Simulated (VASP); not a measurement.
A run of VASP 6.6.1 is set up as follows.

INCAR

```
SYSTEM = InSb2As3
PREC = Accurate
ENCUT = 500
EDIFF = 1E-6
ISMEAR = 0
SIGMA = 0.2
LREAL = .FALSE.
LASPH = .TRUE.
NELM = 120
ALGO = Normal
ISIF = 2
LWAVE = .FALSE.
LCHARG = .TRUE.
GGA = PE
LELF = .TRUE.
LVHAR = .TRUE.
NBANDS = 28
GGA_COMPAT = .FALSE.
```

File KPOINTS:

```
Automatic mesh
0
G
  4 4 3
  0 0 0
```

Contents of POSCAR:

```
InSb2As3
1.0
    5.6284150605     -0.0000000032      0.0000000000
   -2.8142075275      4.8743504271      0.0000000000
    0.0000000000      0.0000000000      7.5655492597
In Sb As
1 2 3
Direct
    0.6666666667      0.3333333333      0.5000000000
    0.0000000000      0.0000000000      0.2964318617
    0.0000000000      0.0000000000      0.7035681383
    0.1853031125      0.8146968875      0.0000000000
    0.1853031125      0.3706062249      0.0000000000
    0.6293937751      0.8146968875      0.0000000000
```

Potentials or basis: VASP PAW PBE potentials, release 64 (In_d, Sb, As).

Run with:

```bash
$ cat potpaw_PBE.64/In_d/POTCAR potpaw_PBE.64/Sb/POTCAR potpaw_PBE.64/As/POTCAR > POTCAR
$ mpirun -np 1 vasp_std > vasp.out
```

Predict the pressure.

0.4 GPa.

Estimate the largest force.

0.035 eV/Å.

Estimate the band gap on the k mesh.

zero (bands 19 and 20 overlap by 0.02 eV).

Stress tensor (GPa, compression positive):
```
0.45 0.00 0.00
0.00 0.45 0.00
0.00 0.00 0.35
```

Caveat: semilocal functionals underestimate gaps, and a narrow one can read as zero; spin-orbit coupling is left out, which moves the levels of the heavy elements.

Cost: the PBE single point behind this (6 atoms in its input) took 48 s on one MPI rank of Intel Xeon (Emerald Rapids). The host was shared, so the time is rough.
